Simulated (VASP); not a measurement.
A run of VASP 6.6.1 is set up as follows.

The input INCAR:

```
SYSTEM = Ag
ALGO = Normal
DIPOL = 0.5 0.5 0.462
EDIFF = 1E-6
ENCUT = 400
GGA = PE
GGA_COMPAT = .False.
IDIPOL = 3
ISIF = 2
ISMEAR = -1
LASPH = .True.
LCHARG = .False.
LDIPOL = .True.
LREAL = .False.
LWAVE = .False.
NBANDS = 12
NELM = 120
NELMDL = -8
PREC = Accurate
SIGMA = 0.05
```

KPOINTS

```
k-points
0
Gamma
  12 12 1
  0 0 0
```

The input POSCAR:

```
Ag
1.0
    2.7971066070      0.0000000000      0.0000000000
   -1.3985533035      2.4223653788      0.0000000000
    0.0000000000      0.0000000000     23.8000000000
Ag
1
Direct
    0.0000000000      0.0000000000      0.4621848740
```

Potentials or basis: VASP PAW PBE potentials, release 64 (Ag).

Command:

```sh
$ cat potpaw_PBE.64/Ag/POTCAR > POTCAR
$ mpirun -np 1 vasp_std > vasp.out
```

(1) Predict the band gap on the k mesh.

Results:

(1) zero (an odd number of electrons rules out a gap without spin polarisation).

Time and hardware: the PBE single point behind this took 42 s of wall time on one MPI rank of Intel Xeon (Emerald Rapids). The host was shared with other jobs, which can slow a run.
